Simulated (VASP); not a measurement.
A run of VASP 6.6.1:

POSCAR

```
Be
1.0
    2.1435829045      0.0000000000      0.0000000000
    0.0000000000      2.1435829045      0.0000000000
    0.0000000000      0.0000000000      2.1435829045
Be
1
Direct
    0.0000000000      0.0000000000      0.0000000000
```

File INCAR.step1:

```
ALGO = Normal
EDIFF = 1E-5
ENCUT = 580
GGA = PE
GGA_COMPAT = False
ISMEAR = -1
LASPH = True
LCHARG = False
LREAL = False
LWAVE = True
NBANDS = 7
NELM = 120
PREC = Accurate
SIGMA = 0.05
```

The input INCAR.step2:

```
ALGO = Normal
EDIFF = 1E-8
ENCUT = 580
GGA_COMPAT = False
ISIF = 2
ISMEAR = -1
ISTART = 1
LASPH = True
LCHARG = False
LEFG = True
LMIXTAU = True
LREAL = False
LWAVE = False
METAGGA = R2SCAN
NBANDS = 7
NELM = 120
PREC = Accurate
SIGMA = 0.05
```

KPOINTS

```
k-points
0
Gamma
  15 15 15
```

Potentials or basis: VASP PAW PBE potentials, release 64 (Be).

Run with:

```console
$ cat potpaw_PBE.64/Be/POTCAR > POTCAR
$ cp INCAR.step1 INCAR
$ mpirun -np 1 vasp_std > vasp.out
$ cp INCAR.step2 INCAR
$ mpirun -np 1 vasp_std > vasp.out
```

Hardware: 1 thread of Intel(R) Xeon(R) Platinum 8259CL CPU @ 2.50GHz (Skylake/Cascade Lake) (shared host).

**Question.** How long does it take, and how much memory?

**Answer.** It took 29 s on 1 thread of Intel(R) Xeon(R) Platinum 8259CL CPU @ 2.50GHz (Skylake/Cascade Lake) (shared host), peak memory 0.12 GiB. Counts: k points 120.
